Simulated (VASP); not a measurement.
# Li16H (a cell with a defect) in VASP: single point with PBE

Aim: the single point of Li16H (a cell with a defect) with PBE.

All numbers are computed with VASP 6.6.1; they aren't measurements. Logs are shortened: lines on timing, memory, paths and dates and some standing lists are left out, and cuts for length are marked.

## 1. The cell of the first run

The cell holds a defect, 17 atoms: a = 6.980 Å, b = 6.980 Å, c = 6.980 Å, α = 90.00°, β = 90.00°, γ = 90.00°.

## 2. Single point, PBE

INCAR

```
SYSTEM = Li16H
  PREC = Accurate
  ENCUT = 520
  EDIFF = 1E-6
  ISMEAR = -1
  SIGMA = 0.05
  LREAL = Auto
  LASPH = .True.
  NELM = 100
  ALGO = Normal
  ISIF = 2
  LWAVE = .False.
  LCHARG = .False.
  GGA = PE
  NBANDS = 38
```

KPOINTS

```
regular mesh
0
Gamma
  4 4 4
  0 0 0
```

POSCAR

```
Li16H
1.0
    6.9800000000      0.0000000000      0.0000000000
    0.0000000000      6.9800000000      0.0000000000
    0.0000000000      0.0000000000      6.9800000000
Li H
16 1
Direct
    0.0264614613      0.0002054441      0.0192836676
    0.4592766476      0.0002108883      0.0172802292
    0.0021753582      0.5002452722      0.0006667622
    0.0054191977      0.0002346705      0.4800954155
    0.2518881089      0.2552651862      0.2519017192
    0.4961967049      0.5002362464     -0.0129830946
    0.5052236390      0.0002399713      0.5065679083
    0.7418553009      0.2544820917      0.2412537249
   -0.0147826648      0.5002070201      0.4950934097
    0.2518954155      0.7451800860      0.2519398281
    0.2428190544      0.2582537249      0.7361262178
    0.5067659026      0.5001967049      0.5024219198
    0.7418478510      0.7459601719      0.2412921203
    0.7552014327      0.2379646132      0.7617028653
    0.2428318052      0.7421895415      0.7360946991
    0.7551982808      0.7624749284      0.7616683381
    0.2381703438      0.0002297994      0.1832663324
```

Potentials or basis: VASP PAW PBE potentials, release 64 (Li_sv, H).

On the command line:

```
$ cat potpaw_PBE.64/Li_sv/POTCAR potpaw_PBE.64/H/POTCAR > POTCAR
$ mpirun -np 1 vasp_std > vasp.out
```

OUTCAR:

```text
SYSTEM = Li16H
   PREC = Accurate
   ENCUT = 520
   EDIFF = 1E-6
   ISMEAR = -1
   LREAL = Auto
   LASPH = .True.
   NELM = 100
   ISIF = 2
   GGA = PE

 ion  position               nearest neighbor table
   1  0.026  0.000  0.019-
   2  0.459  0.000  0.017-
   3  0.002  0.500  0.001-
   4  0.005  0.000  0.480-
   5  0.252  0.255  0.252-
   6  0.496  0.500  0.987-
[... 9 lines left out ...]
  16  0.755  0.762  0.762-
  17  0.238  0.000  0.183-

  LATTYP: Found a simple cubic cell.
 ALAT       =     6.9800000000

  Lattice vectors:

 A1 = (   6.9800000000,   0.0000000000,   0.0000000000)
 A2 = (   0.0000000000,   6.9800000000,   0.0000000000)
 A3 = (   0.0000000000,   0.0000000000,   6.9800000000)

Analysis of symmetry for initial positions (statically):
=====================================================================
 Subroutine PRICEL returns:
 Original cell was already a primitive cell.

 Routine SETGRP: Setting up the symmetry group for a
 simple cubic supercell.

 Subroutine GETGRP returns: Found  1 space group operations
 (whereof  1 operations were pure point group operations)
 out of a pool of 48 trial point group operations.

The static configuration has the point symmetry C_1 .

Analysis of symmetry for dynamics (positions and initial velocities):
=====================================================================
 Subroutine PRICEL returns:
 Original cell was already a primitive cell.

 Routine SETGRP: Setting up the symmetry group for a
 simple cubic supercell.

 Subroutine GETGRP returns: Found  1 space group operations
 (whereof  1 operations were pure point group operations)
 out of a pool of 48 trial point group operations.

The dynamic configuration has the point symmetry C_1 .

 Subroutine INISYM returns: Found  1 space group operations
 (whereof  1 operations are pure point group operations),
 and found     1 'primitive' translations

----------------------------------------------------------------------------------------

                                     Primitive cell

  volume of cell :     340.0684

  direct lattice vectors                    reciprocal lattice vectors
     6.980000000  0.000000000  0.000000000     0.143266476  0.000000000  0.000000000
     0.000000000  6.980000000  0.000000000     0.000000000  0.143266476  0.000000000
     0.000000000  0.000000000  6.980000000     0.000000000  0.000000000  0.143266476

  length of vectors
     6.980000000  6.980000000  6.980000000     0.143266476  0.143266476  0.143266476

  position of ions in fractional coordinates (direct lattice)
     0.026461461  0.000205444  0.019283668
     0.459276648  0.000210888  0.017280229
     0.002175358  0.500245272  0.000666762
     0.005419198  0.000234670  0.480095416
     0.251888109  0.255265186  0.251901719
     0.496196705  0.500236246  0.987016905
[... 9 lines left out ...]
     0.755198281  0.762474928  0.761668338
     0.238170344  0.000229799  0.183266332

  ion indices of the primitive-cell ions
   primitive index   ion index
                 1           1
                 2           2
                 3           3
                 4           4
                 5           5
                 6           6
[... 9 lines left out ...]
                16          16
                17          17

----------------------------------------------------------------------------------------

 KPOINTS: regular mesh

Automatic generation of k-mesh.
 Grid dimensions read from file:
 generate k-points for:    4    4    4

 Generating k-lattice:

  Cartesian coordinates                     Fractional coordinates (reciprocal lattice)
     0.035816619  0.000000000  0.000000000     0.250000000  0.000000000  0.000000000
     0.000000000  0.035816619  0.000000000     0.000000000  0.250000000  0.000000000
     0.000000000  0.000000000  0.035816619     0.000000000  0.000000000  0.250000000

  Length of vectors
     0.035816619  0.035816619  0.035816619

  Shift w.r.t. Gamma in fractional coordinates (k-lattice)
     0.000000000  0.000000000  0.000000000

 Subroutine IBZKPT returns following result:
 ===========================================

 Found     36 irreducible k-points:

 Following reciprocal coordinates:
            Coordinates               Weight
  0.000000  0.000000  0.000000      1.000000
  0.250000  0.000000  0.000000      2.000000
  0.000000  0.250000  0.000000      2.000000
  0.000000  0.000000  0.250000      2.000000
  0.500000  0.000000  0.000000      1.000000
  0.000000  0.500000  0.000000      1.000000
[... 16 lines left out ...]
  0.250000  0.250000  0.250000      2.000000
 -0.250000  0.250000  0.250000      2.000000
 [... further k-points ...]
   k-points           NKPTS =     36   k-points in BZ     NKDIM =     36   number of bands    NBANDS=     38
   number of dos      NEDOS =    301   number of ions     NIONS =     17
   total plane-waves  NPLWV = 157464
   dimension x,y,z NGX =    54 NGY =   54 NGZ =   54
   dimension x,y,z NGXF=   108 NGYF=  108 NGZF=  108
   ions per type =              16   1
   NGX,Y,Z   is equivalent  to a cutoff of  12.86, 12.86, 12.86 a.u.
   NGXF,Y,Z  is equivalent  to a cutoff of  25.72, 25.72, 25.72 a.u.
 SYSTEM =  Li16H
   PREC   = accura    normal or accurate (medium, high low for compatibility)
   ISTART =      0    job   : 0-new  1-cont  2-samecut
   ICHARG =      2    charge: 1-file 2-atom 10-const
   ISPIN  =      1    spin polarized calculation?
   LNONCOLLINEAR =      F non collinear calculations
   LSORBIT =      F    spin-orbit coupling
   LASPH  =      T    aspherical Exc in radial PAW
   ENCUT  =  520.0 eV  38.22 Ry    6.18 a.u.  12.98 12.98 12.98*2*pi/ulx,y,z
   NELM   =    100;   NELMIN=  2; NELMDL= -5     # of ELM steps
   EDIFF  = 0.1E-05   stopping-criterion for ELM
   LREAL  =      T    real-space projection
   EDIFFG = 0.1E-04   stopping-criterion for IOM
   NSW    =      0    number of steps for IOM
   IBRION =     -1    ionic relax: 0-MD 1-quasi-New 2-CG
   NFREE  =      0    steps in history (QN), initial steepest desc. (CG)
   ISIF   =      2    stress and relaxation
   ISYM   =      2    0-nonsym 1-usesym 2-fastsym
   POTIM  = 0.5000    time-step for ionic-motion
   TEBEG  =    0.0;   TEEND  =   0.0 temperature during run
   PSTRESS=    0.0 pullay stress
   NELECT =      49.0000    total number of electrons
   NUPDOWN=      -1.0000    fix difference up-down
   EMIN   =  10.00;   EMAX   =-10.00  energy-range for DOS
   EFERMI =   0.00;   METHOD = LEGACY
   ISMEAR =    -1;   SIGMA  =   0.05  broadening in eV -4-tet -1-fermi 0-gaus
   EFERMI_NEDOS =   21; number of points for ismear=-14 and -15
   IALGO  =     38    algorithm
   IMIX   =      4    mixing-type and parameters
     AMIX     =   0.40;   BMIX     =  1.00
     AMIX_MAG =   1.60;   BMIX_MAG =  1.00
  volume/ion in A,a.u.               =      20.00       134.99
  Fermi-wavevector in a.u.,A,eV,Ry     =   0.858258  1.621873 10.022155  0.736608
  Thomas-Fermi vector in A             =   1.975436
   LORBIT       =      0    0 simple, 1 ext, 2 COOP (PROOUT), +10 PAW based schemes
   GGA     = PE    functional components
   LHFCALC =     F    Hartree Fock is set to
   AEXX    =    0.0000 exact exchange contribution
   IVDW    =     0    specifies the selected vdW correction
   LEPSILON=     F    determine dielectric tensor
   LRPA    =     F    only Hartree local field effects (RPA)
 non-spin polarized calculation
  energy-cutoff  :      520.00
  volume of cell :      340.07
 maximum number of plane-waves:      9183
 NGX is ok and might be reduce to    54

 number of electron      48.9999997 magnetization

 Free energy of the ion-electron system (eV)
  ---------------------------------------------------
  ext. energy  EPLUGINS =         0.00000000
  ---------------------------------------------------
  free energy    TOTEN  =       -34.21312917 eV

  energy without entropy =      -34.12495852  energy(sigma->0) =      -34.16904384

 E-fermi :   0.5668     XC(G=0):  -6.9679

 val. band max:        0.5637540775   @ k =   0.2500   0.0000   0.5000
 cond. band min:       0.5669368787   @ k =   0.5000   0.5000   0.0000
 fundamental gap:      0.0031828012
 Fermi energy:         0.5667971260

 k-point     1 :       0.0000    0.0000    0.0000
  band No.  band energies     occupation
      1     -46.2621      2.00000
      2     -46.2378      2.00000
      3     -46.1025      2.00000
      4     -46.1007      2.00000
      5     -46.0786      2.00000
      6     -46.0766      2.00000
[... 28 lines left out ...]
     35       3.6151      0.00000
     36       3.7748      0.00000

 k-point     2 :       0.2500    0.0000    0.0000
  band No.  band energies     occupation
      1     -46.2621      2.00000
      2     -46.2379      2.00000
      3     -46.1024      2.00000
      4     -46.1007      2.00000
      5     -46.0786      2.00000
      6     -46.0766      2.00000
[... 28 lines left out ...]
     35       3.7888      0.00000
     36       3.9024      0.00000

 k-point     3 :       0.0000    0.2500    0.0000
  band No.  band energies     occupation
      1     -46.2621      2.00000
      2     -46.2378      2.00000
      3     -46.1023      2.00000
      4     -46.1010      2.00000
      5     -46.0784      2.00000
      6     -46.0769      2.00000
[... 28 lines left out ...]
     35       3.7956      0.00000
     36       3.9908      0.00000
[... 742 lines left out ...]
 k-point    23 :       0.2500    0.2500    0.2500
  band No.  band energies     occupation
      1     -46.2621      2.00000
      2     -46.2379      2.00000
      3     -46.1022      2.00000
      4     -46.1010      2.00000
      5     -46.0784      2.00000
      6     -46.0769      2.00000
[... 28 lines left out ...]
     35       3.6929      0.00000
     36       4.1392      0.00000

 k-point    24 :      -0.2500    0.2500    0.2500
  band No.  band energies     occupation
      1     -46.2621      2.00000
      2     -46.2379      2.00000
      3     -46.1022      2.00000
      4     -46.1010      2.00000
      5     -46.0784      2.00000
      6     -46.0769      2.00000
[... 28 lines left out ...]
     35       3.6847      0.00000
     36       4.1651      0.00000

 [... further k-points ...]

 [bands above 36 left out]

------------------------ aborting loop because EDIFF is reached ----------------------------------------

  FORCE on cell =-STRESS in cart. coord.  units (eV):
  Direction    XX          YY          ZZ          XY          YZ          ZX
  --------------------------------------------------------------------------------------
  -------------------------------------------------------------------------------------
  Total       -1.7233034     -1.3234109     -1.8330558      0.0011799      0.0015114      0.3622032
  in kB       -8.1190657     -6.2350367     -8.6361463      0.0055591      0.0071208      1.7064620
  external PRESSURE =      -7.6634162 kB  Pullay stress =       0.0000000 kB

 VOLUME and BASIS-vectors are now :
 -----------------------------------------------------------------------------
  energy-cutoff  :      520.00
  volume of cell :      340.07
      direct lattice vectors                 reciprocal lattice vectors
     6.980000000  0.000000000  0.000000000     0.143266476  0.000000000  0.000000000
     0.000000000  6.980000000  0.000000000     0.000000000  0.143266476  0.000000000
     0.000000000  0.000000000  6.980000000     0.000000000  0.000000000  0.143266476

 POSITION                                       TOTAL-FORCE (eV/Angst)
 -----------------------------------------------------------------------------------
      0.18470      0.00143      0.13460         0.003980     -0.000122     -0.002291
      3.20575      0.00147      0.12062         0.016656      0.000050     -0.010101
      0.01518      3.49171      0.00465        -0.013201      0.000444     -0.010961
      0.03783      0.00164      3.35107        -0.015898      0.000113      0.015863
      1.75818      1.78175      1.75827         0.002782      0.016223      0.003529
      3.46345      3.49165      6.88938         0.007814      0.000585     -0.000950
[... 9 lines left out ...]
      5.27128      5.32208      5.31644        -0.005186      0.015787      0.001927
      1.66243      0.00160      1.27920         0.013875     -0.000359      0.008644
 -----------------------------------------------------------------------------------
    total drift:                                0.002486      0.000836      0.008331

  FREE ENERGIE OF THE ION-ELECTRON SYSTEM (eV)
  ---------------------------------------------------
  free  energy   TOTEN  =       -34.2131291705 eV

  energy  without entropy=      -34.1249585185  energy(sigma->0) =      -34.16904384
```

Wall time 5.7 min (1 thread of Intel Xeon 6975P-C (Granite Rapids), shared host); peak memory 0.53 GiB.

What came out:

```yaml
Free_energy: -34.2131 eV
Largest_force: 0.026 eV/Å
Band_gap_on_the_k_mesh: zero (an odd number of electrons rules out a gap without spin polarisation)
```

Forces in eV/Å, atoms in the order of the input:
```
Li   0.004  0.000 -0.002
Li   0.017  0.000 -0.010
Li  -0.013  0.000 -0.011
Li  -0.016  0.000  0.016
Li   0.003  0.016  0.004
Li   0.008  0.001 -0.001
Li  -0.017  0.000 -0.020
Li   0.003 -0.004 -0.006
Li  -0.010  0.000  0.006
Li   0.002 -0.016  0.003
Li  -0.002  0.000  0.004
Li   0.015 -0.001  0.008
Li   0.005  0.004 -0.005
Li  -0.004 -0.015  0.002
Li  -0.002 -0.002  0.003
Li  -0.005  0.016  0.002
H    0.014  0.000  0.009
```

Caveat: the cutoff is under 1.25 times the usual one of these potentials, so pressure, stress and relaxed cells hold a basis-set (Pulay) error.
